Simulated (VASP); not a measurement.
# Si12NO22 (a cell with a defect) in VASP: further runs, part 2 of 2

VASP 6.6.1. The steps go on from the part before.

**4. Single point, LDA**

INCAR reads:

```
PREC = Accurate ; ENCUT = 520
EDIFF = 1E-6 ; ISMEAR = -1
SIGMA = 0.05 ; LREAL = Auto
LASPH = True ; NELM = 60
ALGO = Normal ; ISIF = 2
LWAVE = False ; LCHARG = False
GGA = CA ; NELECT = 184.0
NBANDS = 116 ; LUSENCCL = False
```

KPOINTS reads:

```
regular mesh
0
Gamma
  2 2 2
```

POSCAR reads:

```
Si12NO22
1.0
   -2.4814000000      4.2979110000      5.4360000000
    4.9628000000      0.0000000000      5.4360000000
    4.9628000000      8.5958220000      0.0000000000
Si O N
12 22 1
Direct
    0.0828155296      0.6001879656      0.9693174457
    0.4385354655      0.9220081327      0.0304654516
    0.0195841145      0.0149940680      0.2580360807
    0.1235554253      0.6474052075      0.5017062683
    0.3940413388      0.8807857399      0.5315436261
   -0.0137460462      0.0116708071      0.7382676472
    0.6025511019      0.0805035338      0.1997451775
    0.8948049679      0.4407844361      0.2793753623
    0.4546049618      0.4510263848      0.4659813028
    0.5714113680      0.0349254606      0.6918977378
    0.9217643375      0.4174514462      0.8134704179
    0.5056935163      0.5009691033      0.0161512504
    0.3127929065      0.5370220310      0.9607421985
    0.2163690063     -0.0233778363      0.1313398844
    0.9672547445      0.6078611495      0.1437097224
    0.5194316029      0.3167013993      0.1601105979
    1.0107031746      0.2214890624      0.2935453652
    0.5894554995      0.9992214689      0.0725041450
    0.1721620834     -0.0082246294      0.5958781706
    0.9797591273      0.5870758617      0.6634174683
    0.4998741691      0.2523438221      0.5909109460
    0.9851237014      0.2012386974      0.7849070173
    0.5424580379      0.8744919253      0.6230814961
    0.8290133993      1.0394803461      0.2052435697
    0.6768596465      0.4963520900      0.3724368047
    0.4748361525     -0.0234590369      0.3585022441
    0.0123552634      0.8578031251      0.4165430808
    0.3519823605      0.6617588095      0.5402380530
    0.7949812606      1.0187396739      0.6908763694
    0.6859624868      0.4659045110      0.8749486998
    0.4348103143      0.0155033354      0.8592319579
    0.0156870781      0.8185310970      0.8737347440
    0.5141928358      0.6852928154      0.0637744657
    0.0191744294      0.4337104124      0.9335406211
    0.2588893682      0.4836553338      0.4068192125
```

Potentials or basis: VASP PAW LDA potentials, release 64 (Si, O, N).

Started as:

```bash
$ cat potpaw_LDA.64/Si/POTCAR potpaw_LDA.64/O/POTCAR potpaw_LDA.64/N/POTCAR > POTCAR
$ mpirun -np 1 vasp_std > vasp.out
```

OUTCAR:

```text
PREC = Accurate
   ENCUT = 520
   EDIFF = 1E-6
   ISMEAR = -1
   LREAL = Auto
   LASPH = True
   NELM = 60
   ISIF = 2
   GGA = CA
   NELECT = 184.0

 ion  position               nearest neighbor table
   1  0.083  0.600  0.969-  32 1.58  13 1.59  34 1.62  15 1.66   8 2.91  11 3.04  12 3.12
   2  0.439  0.922  0.030-  33 1.60  14 1.61  31 1.61  18 1.61  12 3.02   7 3.04  10 3.06
   3  0.020  0.015  0.258-  14 1.58  24 1.60  27 1.60  17 1.65   8 3.03   4 3.05
[... 1138 lines left out ...]
  -------------------------------------------------------------------------------------
  Total       -3.1801606    -13.7040906    -13.8972889     -3.9685777     -6.8436988     -2.1777367
  in kB      -10.9859091    -47.3409723    -48.0083786    -13.7095069    -23.6416530     -7.5230217
  external PRESSURE =     -35.4450867 kB  Pullay stress =       0.0000000 kB

 VOLUME and BASIS-vectors are now :
 -----------------------------------------------------------------------------
  energy-cutoff  :      520.00
  volume of cell :      463.79
      direct lattice vectors                 reciprocal lattice vectors
    -2.481400000  4.297911000  5.436000000    -0.100749577  0.058167794  0.091979397
     4.962800000  0.000000000  5.436000000     0.100749577 -0.058167794  0.091979397
     4.962800000  8.595822000  0.000000000     0.050374788  0.087251690 -0.045989698

 POSITION                                       TOTAL-FORCE (eV/Angst)
 -----------------------------------------------------------------------------------
      7.58364      8.68801      3.71281         0.003845     -0.010655      0.033989
      3.63875      2.14666      7.39591         0.013254      0.001957     -0.010980
      1.30640      2.30220      0.18797        -0.031567     -0.008618     -0.024595
      5.39622      4.84361      4.19094         0.026392      0.029955      0.015813
      6.03133      6.26261      6.92996        -0.007944      0.007744     -0.003844
      1.27450     10.58485      5.42472         0.010557     -0.006853      0.043109
[... 27 lines left out ...]
      6.73781      8.10696      2.46188        -0.003889     -0.003951     -0.013730
      3.77684      4.60963      4.03647        -0.083455      0.053412      0.101689
 -----------------------------------------------------------------------------------
    total drift:                                0.003453     -0.009436      0.001134

  FREE ENERGIE OF THE ION-ELECTRON SYSTEM (eV)
  ---------------------------------------------------
  free  energy   TOTEN  =      -300.9083102895 eV

  energy  without entropy=     -300.9083102893  energy(sigma->0) =     -300.90831029
```

OSZICAR:

```text
N       E                     dE             d eps       ncg     rms          rms(c)
DAV:   1     0.116010694471E+04    0.11601E+04   -0.96046E+04  1872   0.146E+03
DAV:   2    -0.244540314754E+03   -0.14046E+04   -0.13738E+04  2268   0.335E+02
DAV:   3    -0.339576033917E+03   -0.95036E+02   -0.94632E+02  2208   0.946E+01
DAV:   4    -0.341050901724E+03   -0.14749E+01   -0.14710E+01  2272   0.126E+01
DAV:   5    -0.341083400867E+03   -0.32499E-01   -0.32464E-01  2240   0.176E+00    0.509E+01
DAV:   6    -0.302220561348E+03    0.38863E+02   -0.16509E+02  2104   0.357E+01    0.249E+01
DAV:   7    -0.301403856274E+03    0.81671E+00   -0.51219E+00  2296   0.673E+00    0.892E+00
DAV:   8    -0.300995698990E+03    0.40816E+00   -0.51106E-01  2216   0.264E+00    0.359E+00
DAV:   9    -0.300908508745E+03    0.87190E-01   -0.11836E-01  2320   0.137E+00    0.607E-01
DAV:  10    -0.300908130821E+03    0.37792E-03   -0.21801E-02  2216   0.576E-01    0.432E-01
DAV:  11    -0.300908275975E+03   -0.14515E-03   -0.36112E-03  2272   0.244E-01    0.200E-01
DAV:  12    -0.300908309665E+03   -0.33690E-04   -0.73110E-04  2248   0.122E-01    0.477E-02
DAV:  13    -0.300908312589E+03   -0.29237E-05   -0.20938E-04  2392   0.785E-02    0.336E-02
DAV:  14    -0.300908313997E+03   -0.14080E-05   -0.11059E-04  2240   0.422E-02    0.205E-02
DAV:  15    -0.300908311627E+03    0.23698E-05   -0.13557E-05  2224   0.160E-02    0.110E-02
DAV:  16    -0.300908310480E+03    0.11467E-05   -0.64959E-06  2136   0.136E-02    0.424E-03
DAV:  17    -0.300908310290E+03    0.19060E-06   -0.19694E-06  1536   0.795E-03
   1 F= -.30090831E+03 E0= -.30090831E+03  d E =-.256845E-09
```

stdout:

```text
Offloading initialized ...    1 GPUs detected
 POSCAR found type information on POSCAR SiO N
 POSCAR found :  3 types and      35 ions
 scaLAPACK will be used selectively (only on CPU)
 LDA part: xc-table for (Slater(with rela. corr.)+CA(PZ))
 , standard interpolation
 POSCAR, INCAR and KPOINTS ok, starting setup
 FFT: planning ... GRIDC
 FFT: planning ... GRID_SOFT
 FFT: planning ... GRID
 WAVECAR not read
 entering main loop
 the old and the new charge density differ
 old charge density:   185.00000 new  184.00000
    0.509E+01
```

Run time: 71 s. Hardware: 1 × NVIDIA H100 80GB with 1 thread of AMD EPYC 7R13 (Zen 3), shared host; peak memory 1.6 GiB.

What came out:

```yaml
Free_energy: -300.9083 eV
Largest_force: 0.265 eV/Å
```

Forces on the atoms (eV/Å):
```
Si   0.004 -0.011  0.034
Si   0.013  0.002 -0.011
Si  -0.032 -0.009 -0.025
Si   0.026  0.030  0.016
Si  -0.008  0.008 -0.004
Si   0.011 -0.007  0.043
Si  -0.035  0.039 -0.023
Si   0.055 -0.214 -0.146
Si   0.067  0.040 -0.011
Si  -0.006  0.018  0.020
Si  -0.021 -0.025 -0.012
Si  -0.012  0.002 -0.027
O   -0.003  0.038 -0.009
O   -0.026  0.020  0.004
O    0.011 -0.118  0.057
O   -0.015  0.027  0.010
O   -0.039 -0.058 -0.085
O   -0.030  0.003  0.002
O    0.050 -0.031  0.073
O    0.004 -0.014 -0.009
O    0.026  0.083  0.061
O    0.019  0.008  0.008
O    0.000  0.039  0.031
O   -0.048 -0.003 -0.035
O    0.109 -0.119 -0.097
O   -0.024  0.005  0.005
O   -0.015  0.021  0.003
O    0.079  0.122  0.022
O   -0.014  0.033 -0.005
O    0.009 -0.015 -0.001
O   -0.001  0.017 -0.022
O   -0.043 -0.021  0.046
O   -0.025  0.039 -0.004
O   -0.004 -0.004 -0.014
N   -0.083  0.053  0.102
```

Levels at points of the mesh, in eV from the Fermi level:
| k point | band 89 | band 90 | band 91 | band 92 | band 93 | band 94 | band 95 | band 96 |
| --- | --- | --- | --- | --- | --- | --- | --- | --- |
| (0.00, 0.00, 0.00) | -2.80 | -2.67 | -1.89 | -1.18 | 1.08 | 2.88 | 3.95 | 4.76 |
| (0.50, 0.00, 0.00) | -2.77 | -2.60 | -1.92 | -1.19 | 1.47 | 3.35 | 3.91 | 4.56 |
| (0.00, 0.50, 0.00) | -2.79 | -2.61 | -1.89 | -1.18 | 1.25 | 3.36 | 3.96 | 4.50 |
| (0.50, 0.50, 0.00) | -2.68 | -2.63 | -1.92 | -1.21 | 1.52 | 3.45 | 4.34 | 4.53 |
| (0.00, 0.00, 0.50) | -2.79 | -2.72 | -1.91 | -1.18 | 1.17 | 3.17 | 3.55 | 4.59 |
| (0.50, 0.00, 0.50) | -2.79 | -2.59 | -1.88 | -1.19 | 1.48 | 3.34 | 4.19 | 4.43 |
| (0.00, 0.50, 0.50) | -2.80 | -2.64 | -1.91 | -1.18 | 1.26 | 3.36 | 4.09 | 4.46 |
| (0.50, 0.50, 0.50) | -2.71 | -2.65 | -1.88 | -1.21 | 1.52 | 3.38 | 4.37 | 4.66 |

Caveat: the k points lie up to 0.47 Å⁻¹ apart; the cell carries a net charge on a neutralising background, which shifts energy and pressure; the cell is charged against a uniform background, so pressure and absolute levels hang on convention.

**5. Single point, LDA**

INCAR reads:

```
PREC     = Accurate       # precision mode
ENCUT    = 520            # plane-wave cutoff, eV
EDIFF    = 1E-7           # SCF threshold, eV
ISMEAR   = -1             # smearing method
SIGMA    = 0.05           # smearing width, eV
LREAL    = Auto         
LASPH    = T              # aspherical terms in the spheres
NELM     = 80             # most SCF steps
ALGO     = Normal         # electronic algorithm
ISIF     = 2              # what is computed and relaxed
LWAVE    = F              # write WAVECAR
LCHARG   = F              # write CHGCAR
GGA      = CA             # functional
NELECT   = 184.0        
NBANDS   = 116            # bands
LUSENCCL = F
```

KPOINTS is that of step 4.

POSCAR reads:

```
Si12NO22
1.0
   -2.4814000000      4.2979110000      5.4360000000
    4.9628000000      0.0000000000      5.4360000000
    4.9628000000      8.5958220000      0.0000000000
Si O N
12 22 1
Direct
    0.0971047784      0.5838518073      0.9680283404
    0.4368944091      0.9385625445      0.0318913902
    0.0129967909      0.0010013695      0.2560219313
    0.1042672204      0.6320304250      0.4971276472
    0.3963828558      0.8936815298      0.5321600149
   -0.0011549394      0.0019582874      0.7401252407
    0.6180239483      0.0810821959      0.2031254340
    0.8014042389      0.4257125749      0.2327150220
    0.4542411320      0.4691909872      0.4860072768
    0.5780285214      0.0441111033      0.6963259429
    0.9252457557      0.4119448257      0.8109210601
    0.5193973722      0.5102102437      0.0275528415
    0.3106694215      0.5124284446      1.0079975453
    0.2171373714     -0.0271320366      0.1356092417
    0.9193721802      0.5861050089      0.1197028270
    0.6131414220      0.3302097553      0.1675276358
    0.9481312259      0.2207322767      0.2808220523
    0.5640771943      1.0506205614      0.0699255315
    0.1738972658      0.0111393420      0.5900034957
    0.9597122882      0.5813826346      0.6573966980
    0.5215966390      0.2711555685      0.6067155727
    0.9739699541      0.1918565728      0.7957897244
    0.5449251656      0.8972284400      0.6196296453
    0.8451253854      0.9785615168      0.1974786483
    0.6562548811      0.5159001961      0.3624769019
    0.4729146060      0.0008030172      0.3579620556
    0.0121309447      0.8523824843      0.4168437038
    0.3707740931      0.6700608959      0.5544875111
    0.8023154637      0.9930070161      0.7082176135
    0.6896444834      0.4728330737      0.8832521647
    0.4327830050      0.0195906153      0.8620098418
    0.0653481327      0.8038231330      0.8639948037
    0.5275918088      0.7003071978      0.0683581351
    0.0601775972      0.4238838450      0.9064511856
    0.2756833994      0.4730798456      0.4187503284
```

Started as:

```bash
$ cat potpaw_LDA.64/Si/POTCAR potpaw_LDA.64/O/POTCAR potpaw_LDA.64/N/POTCAR > POTCAR
$ mpirun -np 1 vasp_std > vasp.out
```

Wall time 81 s (1 × NVIDIA H100 80GB with 1 thread of AMD EPYC 7R13 (Zen 3), shared host); peak memory 1.6 GiB.

It converged, with:

- Free energy: -301.5772 eV
- Largest force: 0.480 eV/Å

Forces in eV/Å, atoms in the order of the input:
```
Si  -0.038  0.032  0.025
Si   0.067 -0.006  0.021
Si  -0.058 -0.007 -0.047
Si   0.008 -0.052 -0.090
Si   0.010 -0.014  0.038
Si   0.001  0.041 -0.026
Si   0.017  0.022  0.029
Si  -0.028 -0.401 -0.262
Si   0.087  0.077  0.048
Si   0.011  0.043  0.053
Si  -0.022 -0.028 -0.036
Si   0.007  0.028  0.027
O    0.080  0.195 -0.093
O    0.022  0.048  0.020
O   -0.028 -0.212 -0.120
O   -0.055  0.235  0.269
O    0.006 -0.138 -0.172
O    0.111 -0.102  0.078
O    0.039 -0.051  0.067
O   -0.001 -0.066 -0.053
O    0.057  0.071  0.073
O    0.003  0.014 -0.053
O    0.023 -0.003  0.055
O   -0.195  0.010 -0.101
O    0.125 -0.048 -0.013
O    0.053  0.001  0.026
O   -0.014  0.009 -0.006
O    0.033  0.094  0.037
O   -0.012  0.070 -0.043
O    0.017  0.039  0.027
O   -0.006 -0.008 -0.002
O   -0.136  0.039  0.111
O    0.056  0.054  0.059
O   -0.157 -0.003  0.067
N   -0.080  0.018 -0.014
```

Levels at points of the mesh, in eV from the Fermi level:
| k point | band 90 | band 91 | band 92 | band 93 | band 94 | band 95 |
| --- | --- | --- | --- | --- | --- | --- |
| (0.00, 0.00, 0.00) | -2.82 | -2.00 | -1.25 | 1.99 | 3.47 | 4.27 |
| (0.50, 0.00, 0.00) | -2.72 | -2.02 | -1.24 | 2.54 | 3.66 | 4.27 |
| (0.00, 0.50, 0.00) | -2.87 | -1.98 | -1.23 | 2.48 | 3.62 | 4.21 |
| (0.50, 0.50, 0.00) | -2.74 | -2.00 | -1.24 | 2.68 | 3.99 | 4.29 |
| (0.00, 0.00, 0.50) | -2.87 | -2.01 | -1.25 | 2.27 | 3.28 | 4.15 |
| (0.50, 0.00, 0.50) | -2.73 | -2.00 | -1.24 | 2.56 | 3.86 | 4.17 |
| (0.00, 0.50, 0.50) | -2.85 | -2.00 | -1.23 | 2.50 | 3.68 | 4.31 |
| (0.50, 0.50, 0.50) | -2.75 | -1.99 | -1.24 | 2.66 | 3.97 | 4.28 |

Caveat: the k points lie up to 0.47 Å⁻¹ apart; the cell carries a net charge on a neutralising background, which shifts energy and pressure; the cell is charged against a uniform background, so pressure and absolute levels hang on convention.

**6. Single point, LDA**

INCAR reads:

```
SYSTEM = Si12NO22
PREC = Accurate
ENCUT = 520
EDIFF = 1E-6
ISMEAR = -1
SIGMA = 0.05
LREAL = Auto
LASPH = .TRUE.
NELM = 100
ALGO = Normal
ISIF = 2
LWAVE = .FALSE.
LCHARG = .FALSE.
NBANDS = 116
NELECT = 184.0
LUSENCCL = .FALSE.
```

KPOINTS reads:

```
Automatic mesh
0
G
  2 2 2
  0 0 0
```

POSCAR reads:

```
Si12NO22
1.0
   -2.4814000000      4.2979110000      5.4360000000
    4.9628000000      0.0000000000      5.4360000000
    4.9628000000      8.5958220000      0.0000000000
Si O N
12 22 1
Direct
    0.0992592927      0.5670065278      0.9601908223
    0.4008221820      0.9574416149      0.0230940025
   -0.0137725676     -0.0232357105      0.2418483386
    0.0998900319      0.5940172528      0.4960708275
    0.4256600363      0.9262369468      0.5369408589
    0.0157372472     -0.0103413679      0.7684247896
    0.5892860099      0.0824231512      0.2036168473
    0.7740478198      0.3896044981      0.2343675056
    0.5082847554      0.4910583277      0.5166882654
    0.6180718953      0.0757049627      0.6969652236
    0.9134581015      0.4251084916      0.7928839589
    0.5051834649      0.5187882054      0.0238956122
    0.3083479510      0.4803485170      1.0115154722
    0.1687839506      0.0169276020      0.1018010380
    0.9162880819      0.5099757150      0.0998363360
    0.6036436574      0.3326791903      0.1642814713
    0.8887187571      0.1715133989      0.3058714894
    0.5154200886      1.0654360556      0.0762874489
    0.1990416458     -0.0035559945      0.6236571350
    0.9065463373      0.5502963780      0.6233032193
    0.6166464402      0.3078022353      0.6316006173
    0.9567052338      0.1900975624      0.8207921304
    0.5840096154      0.9875034456      0.5818016764
    0.8113913979      0.9520740178      0.1906554121
    0.6643812319      0.5153167078      0.3509969838
    0.4400271205      0.0365911650      0.3619278760
    0.0475000302      0.7844920596      0.3685289316
    0.4814489488      0.6905646642      0.5628653394
    0.8302812037      0.9592991863      0.7327743969
    0.6890989827      0.5020836884      0.8844759585
    0.4418015248      0.0352004987      0.8474859492
    0.0760285227      0.8028412345      0.9023304782
    0.4704268148      0.7156692116      0.0738141643
    0.0805109901      0.4786049039      0.8377128947
    0.3076895252      0.4491927412      0.5055124228
```

Potentials or basis: VASP PAW LDA potentials, release 64 (Si, O, N).

Started as:

```bash
$ cat potpaw_LDA.64/Si/POTCAR potpaw_LDA.64/O/POTCAR potpaw_LDA.64/N/POTCAR > POTCAR
$ mpirun -np 1 vasp_std > vasp.out
```

Run time: 75 s. Hardware: 1 × NVIDIA H100 80GB with 1 thread of AMD EPYC 7R13 (Zen 3), shared host; peak memory 1.6 GiB.

Results (log left out):

- Free energy: -302.4961 eV
- Largest force: 0.058 eV/Å

Forces in eV/Å, atoms in the order of the input:
```
Si  -0.010  0.051  0.006
Si   0.025 -0.002  0.017
Si  -0.036  0.040 -0.014
Si  -0.012 -0.044  0.035
Si   0.009 -0.023 -0.002
Si   0.002  0.028  0.006
Si   0.011 -0.051  0.007
Si   0.018 -0.032  0.023
Si   0.037  0.011  0.025
Si  -0.018  0.011 -0.017
Si   0.016  0.015 -0.017
Si  -0.015  0.005 -0.032
O   -0.002  0.001 -0.019
O    0.002 -0.005  0.008
O   -0.016 -0.013  0.003
O   -0.005  0.017  0.002
O    0.001  0.036 -0.010
O   -0.005 -0.022 -0.005
O    0.002  0.001  0.001
O    0.026 -0.039 -0.027
O    0.011  0.011  0.027
O   -0.003 -0.002 -0.009
O   -0.008 -0.007  0.011
O   -0.035 -0.005 -0.011
O    0.052  0.011  0.001
O    0.026  0.012 -0.020
O   -0.003 -0.003 -0.002
O   -0.009  0.005 -0.013
O   -0.008 -0.001 -0.017
O   -0.010  0.007  0.008
O   -0.011 -0.025 -0.002
O    0.014  0.001  0.029
O    0.024  0.020  0.014
O   -0.018 -0.013  0.005
N   -0.052  0.007 -0.013
```

Levels at points of the mesh, in eV from the Fermi level:
| k point | band 88 | band 89 | band 90 | band 91 | band 92 | band 93 | band 94 | band 95 | band 96 | band 97 |
| --- | --- | --- | --- | --- | --- | --- | --- | --- | --- | --- |
| (0.00, 0.00, 0.00) | -2.89 | -2.82 | -2.63 | -1.83 | -1.22 | 2.31 | 3.68 | 3.83 | 4.83 | 5.28 |
| (0.50, 0.00, 0.00) | -2.89 | -2.68 | -2.59 | -1.80 | -1.22 | 3.16 | 3.51 | 3.72 | 4.68 | 5.04 |
| (0.00, 0.50, 0.00) | -2.86 | -2.82 | -2.61 | -1.81 | -1.21 | 3.11 | 3.56 | 3.80 | 4.42 | 5.11 |
| (0.50, 0.50, 0.00) | -2.81 | -2.67 | -2.63 | -1.80 | -1.24 | 3.33 | 3.72 | 4.00 | 4.66 | 4.80 |
| (0.00, 0.00, 0.50) | -2.90 | -2.81 | -2.62 | -1.83 | -1.25 | 2.81 | 3.17 | 3.72 | 4.65 | 5.36 |
| (0.50, 0.00, 0.50) | -2.84 | -2.78 | -2.60 | -1.80 | -1.19 | 3.24 | 3.58 | 3.77 | 4.39 | 4.97 |
| (0.00, 0.50, 0.50) | -2.85 | -2.85 | -2.63 | -1.82 | -1.23 | 3.23 | 3.52 | 3.72 | 4.53 | 5.08 |
| (0.50, 0.50, 0.50) | -2.80 | -2.68 | -2.63 | -1.80 | -1.21 | 3.28 | 3.73 | 4.06 | 4.59 | 4.79 |

Caveat: the k points lie up to 0.47 Å⁻¹ apart; the cell carries a net charge on a neutralising background, which shifts energy and pressure; the cell is charged against a uniform background, so pressure and absolute levels hang on convention.
